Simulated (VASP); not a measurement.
Input of a VASP 6.6.1 run:

The input INCAR:

```
PREC = Accurate ; ENCUT = 500
EDIFF = 1E-7 ; ISMEAR = 0
SIGMA = 0.02 ; LREAL = F
LASPH = T ; NELM = 120
ALGO = Normal ; ISIF = 3
LWAVE = F ; LCHARG = F
GGA = CA ; IBRION = 2
NSW = 100 ; EDIFFG = -0.002
GGA_COMPAT = F ; NELMIN = 4
```

KPOINTS

```
regular mesh
0
Gamma
  8 8 8
```

Contents of POSCAR:

```
CdS
1.0
    0.0000000000      2.9429534600      2.9429534600
    2.9429534600      0.0000000000      2.9429534600
    2.9429534600      2.9429534600      0.0000000000
Cd S
1 1
Direct
    0.0000000000      0.0000000000      0.0000000000
    0.2500000000      0.2500000000      0.2500000000
```

Potentials or basis: VASP PAW LDA potentials, release 64 (Cd, S).

The run is started by

```bash
$ cat potpaw_LDA.64/Cd/POTCAR potpaw_LDA.64/S/POTCAR > POTCAR
$ mpirun -np 1 vasp_std > vasp.out
```

Q: What does it give for the relaxed volume?

A: 24.04 Å³/atom.

Q: Estimate the space group after relaxing (to 0.1 Å).

A: F-43m (No. 216).

Q: What does it give for the band gap on the k mesh?

A: 0.96 eV.

Q: What does it give for the relaxed cell?

A: a = 4.081 Å, b = 4.081 Å, c = 4.081 Å, α = 60.00°, β = 60.00°, γ = 60.00°.

The path:
| step | energy change (eV) | largest force (eV/Å) | pressure (GPa) | volume (Å³) |
| --- | --- | --- | --- | --- |
| 1 | 0.0000 | 0.0000 | -3.48 | 50.98 |
| 2 | -0.0280 | 0.0000 | 1.63 | 47.00 |
| 3 | -0.0333 | 0.0000 | 0.00 | 48.07 |

Run time: the LDA cell relaxation behind this (2 atoms in its input) took 39 s of wall time on one MPI rank of Intel Xeon 8481C. The host was shared with other jobs.
